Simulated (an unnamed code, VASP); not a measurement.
P in VASP and in the unnamed code

The input POSCAR:

```
P
1.0
    4.3369984303      0.0000000000      0.0000000000
    0.0000000000      4.3369984303      0.0000000000
    0.0000000000      0.0000000000      4.3123300000
P
1
Direct
    0.0000000000      0.0000000000      0.0000000000
```

INCAR.step1

```
PREC = Accurate
ENCUT = 520
ISMEAR = 0
SIGMA = 0.15
LREAL = False
LASPH = True
NELM = 60
NBANDS = 8
GGA = PE
ALGO = Normal
EDIFF = 1E-4
LWAVE = True
LCHARG = False
```

Contents of INCAR.step2:

```
PREC = Accurate
ENCUT = 520
EDIFF = 1E-6
ISMEAR = 0
SIGMA = 0.15
LREAL = False
LASPH = True
NELM = 60
ALGO = Normal
ISIF = 2
LWAVE = False
LCHARG = False
METAGGA = R2SCAN
LMIXTAU = True
NBANDS = 8
ISTART = 1
```

File KPOINTS:

```
regular mesh
0
Gamma
  12 12 12
```

Input for the unnamed code:

```yaml
crystal:
  lattice:
    - [4.3369984303, 0.0, 0.0]
    - [0.0, 4.3369984303, 0.0]
    - [0.0, 0.0, 4.31233]
  atoms:
    - { symbol: P, position: [0.0, 0.0, 0.0] }
basis:
  ecutwfc: 500
kpoints:
  mp_grid: { grid: [12, 12, 12] }
hamiltonian:
  xc: r2scan
scf:
  occupations: { method: gaussian, width: 0.15 }
output:
  forces: true
  stress: true
  eigenvalues: true
```

Change from the starting cell: strain +0.015 along x and y, -0.015 along z, atoms carried along.

Alike in both runs: task single point; functional r2SCAN; k mesh 12 × 12 × 12; occupations gaussian, width 0.15 eV; no spin polarisation.

|  | VASP | unnamed code |
| --- | --- | --- |
| version | VASP 6.6.1 | unnamed code |
| potentials or method | VASP PAW PBE potentials, release 64 (P) | scalar-relativistic, plane waves, PAW |
| plane-wave cutoff (eV) | 520 | 500 |
| valence electrons in the cell | 5 | 5 |

|  | VASP | unnamed code | unnamed code less VASP |
| --- | --- | --- | --- |
| gap on the k mesh at the Fermi level (eV) | none | none | - |
| pressure (GPa) | -3.8 | -3.8 | 0.00 |
| traceless stress, the component that is largest in VASP (GPa) | -0.06 | -0.06 | 0.000 |

VASP's potentials were made for PBE, not for r2SCAN. A gap of «none» marks a metal or a gap that the smearing closes.

How long it took:

- unnamed code: 13 s of wall time on 1 thread of an Intel Xeon Platinum 8259CL (Skylake/Cascade Lake), started by `dft run input.yaml --threads 1 --pin off --max-ram 2560MiB --backend cpu --events-out ev --progress --plain --runs-dir out`.

Each run was timed once on a host shared with other jobs, which can slow it. A time includes anything else that the run computed. The unnamed code was a development build. These times show the scale of the cost.
